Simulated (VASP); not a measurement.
Se, 3 atoms in the cell. Symmetry: P3_121, No. 152, trigonal system. The conventional cell has a = 4.524 Å, b = 4.524 Å, c = 5.044 Å, α = 90.00°, β = 90.00°, γ = 120.00°. Within 3.2 Å of Se (site symmetry 2) lie 2 Se at 2.40 Å. 

```yaml
Program: VASP 6.6.1
Task: single point
Functional: PBE
Potentials_or_basis: VASP PAW PBE potentials, release 64 (Se)
Cutoff: 500 eV
k_mesh: 7 × 7 × 5
Occupations: gaussian, width 0.02 eV
Spin: no spin polarisation
Dipole_correction: no
Further_INCAR_settings: ALGO = Normal; EDIFF = 1e-06; NBANDS = 16
```

Potentials or basis: VASP PAW PBE potentials, release 64 (Se).

The run is started by

```console
$ cat potpaw_PBE.64/Se/POTCAR > POTCAR
$ mpirun -np 1 vasp_std > vasp.out
```

Hardware: 1 thread of Intel(R) Xeon(R) Platinum 8375C CPU @ 2.90GHz (Ice Lake), on a shared host.

Problem. How long does it take, and how much memory?

Solution. Wall time 30 s on 1 thread of Intel(R) Xeon(R) Platinum 8375C CPU @ 2.90GHz (Ice Lake), with other jobs on the host, peak memory 0.22 GiB. Counts: scf iterations 12, k points 32.
